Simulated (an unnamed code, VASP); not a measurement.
**Two plane-wave programs on BP**

```xyz
2
Lattice="3.1590 0.0000 0.0000 -1.5795 2.7358 0.0000 0.0000 0.0000 28.0000" Properties=species:S:1:pos:R:3 pbc="T T T"
B     0.0000    1.8238   14.0000
P     1.5795    0.9119   14.0000
```

Alike in both runs: task single point; functional PBE; k mesh 12 × 12 × 1; occupations gaussian, width 0.02 eV; no spin polarisation.

|  | VASP | unnamed code |
| --- | --- | --- |
| version | VASP 6.6.1 | unnamed code |
| potentials or method | VASP PAW PBE potentials, release 64 (B, P) | scalar-relativistic, plane waves, PAW |
| plane-wave cutoff (eV) | 420 | 420 |
| valence electrons in the cell | 8 | 8 |

VASP gave:

* gap on the k mesh at the Fermi level (eV): 0.85
* least direct gap on the mesh (eV): 0.85

Problem. What did the unnamed code give for the same quantities?

Solution. gap on the k mesh at the Fermi level (eV): 0.84; least direct gap on the mesh (eV): 0.84.

The functional is the same, so the differences come from potentials, cutoffs and numerics.

Cost of the runs:

- unnamed code: 3.3 s of wall time on 1 thread of an AMD EPYC 7R43 (Zen 3), started by `dft run input.yaml --threads 1 --pin off --max-ram 3072MiB --backend cpu --events-out ev --progress --plain --runs-dir out`.

Each time is that of a single run on a shared host, so it is rough. A run may also have computed things that aren't shown. The unnamed code was a development build. These times show the scale of the cost.
